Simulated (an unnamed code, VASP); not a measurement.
# One calculation of PdPt, two programs

```
CELL_PARAMETERS angstrom
1.38340 0.79871 4.56037
-1.38340 0.79871 4.56037
0.00000 -1.59741 4.56037
ATOMIC_POSITIONS crystal
Pd 0.97000 0.97000 0.03000
Pt 0.53000 0.53000 0.47000
```

Change from the starting cell: shortest bond scaled by 0.88, PAW files.

Alike in both runs: task electric field gradients; functional LDA; k mesh 13 × 13 × 13; occupations fermi-dirac, width 0.05 eV; no spin polarisation.

|  | VASP | unnamed code |
| --- | --- | --- |
| version | VASP 6.6.1 | unnamed code |
| potentials or method | VASP PAW LDA potentials, release 64 (Pd, Pt) | PAW with the unnamed code's default frozen-core files, scalar-relativistic |
| plane-wave cutoff (eV) | 520 | 420 |
| valence electrons in the cell | 20 | 36 |

VASP gave:

```
pressure (GPa)                                                : 0.9
traceless stress, the component that is largest in VASP (GPa) : -5.99
rms of the force components (eV/Å)                            : 1.924
size of Vzz on the site where it differs most (V/Å²)          : 14.2
```

Problem. Which values does the unnamed code return?

Solution. Pressure (GPa): 0.5; traceless stress, the component that is largest in VASP (GPa): -6.05; rms of the force components (eV/Å): 1.922; size of Vzz on the site where it differs most (V/Å²): 34.6.

LDA's correlation is that of Perdew and Zunger in VASP and of Perdew and Wang (1992) in the unnamed code. Atom by atom the forces differ by 0.004 eV/Å (rms over components). VASP's potentials hold 20 valence electrons a cell and the unnamed code's 36, so a difference there can come from the potentials and not from the codes.

Neither program's run includes spin-orbit coupling.

How long it took:

|  | VASP | unnamed code |
| --- | --- | --- |
| wall time | not given | 41 s |
| run on | 1 core | 1 thread |
| processor | Intel Xeon Platinum 8259CL (Skylake/Cascade Lake) | Arm Neoverse V1 |
| launch command | `mpirun -np 1 vasp_std > vasp.out` | `dft run input.yaml --threads 1 --pin off --max-ram 2048MiB --backend cpu --events-out ev --progress --plain --runs-dir out` |

Each run was timed once on a shared host, so it is rough. A time includes anything else that the run computed. The unnamed code was a development build.
